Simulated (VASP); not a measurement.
Here is a VASP 6.6.1 calculation.

File INCAR:

```
SYSTEM = SnO2
  PREC = Accurate
  ENCUT = 520
  EDIFF = 1E-6
  ISMEAR = 0
  SIGMA = 0.05
  LREAL = .False.
  LASPH = .True.
  NELM = 80
  ALGO = Normal
  ISIF = 2
  LWAVE = .False.
  LCHARG = .False.
  GGA = PE
  NBANDS = 35
```

File KPOINTS:

```
Automatic mesh
0
Gamma
  6 6 8
  0 0 0
```

POSCAR

```
SnO2
1.0
    4.8636585615     -0.0366023127      0.0605916755
   -0.0366023127      4.8601380867     -0.0008806703
    0.0406394543     -0.0005906745      3.1950529420
Sn O
2 4
Direct
    0.0057351570     -0.0072379075     -0.0185782310
    0.4993962583      0.5028178949      0.5040317494
    0.2976937016      0.3010083640      0.0075900362
    0.1956026841      0.8152357651      0.5254511544
    0.7001178168      0.6853023768     -0.0188685141
    0.8014543821      0.2028735066      0.5003738051
```

Potentials or basis: VASP PAW PBE potentials, release 64 (Sn_d, O).

Launch:

```sh
$ cat potpaw_PBE.64/Sn_d/POTCAR potpaw_PBE.64/O/POTCAR > POTCAR
$ mpirun -np 1 vasp_std > vasp.out
```

What does it give for the band gap on the k mesh?

0.59 eV.

Estimate the largest force.

3.300 eV/Å.

Forces on the atoms (eV/Å):
```
Sn  -1.783  1.659  2.227
Sn  -0.315 -0.748 -0.556
O    0.632  0.848  0.071
O    1.032 -1.184 -2.257
O   -0.119  0.333  0.852
O    0.553 -0.907 -0.336
```

Caveat: the cell differs from its parent crystal (atoms moved at random and the cell strained at random); semilocal functionals underestimate gaps, and a narrow one can read as zero; spin-orbit coupling is left out, which moves the levels of the heavy elements; forces of over 1 eV/Å act on the atoms, so gaps and moduli don't describe the material at rest.

Timing: the PBE single point behind this (6 atoms in its input) took 3.1 min on one MPI rank of Intel Xeon Platinum 8488C (Sapphire Rapids). The host was shared with other jobs, which can slow a run.
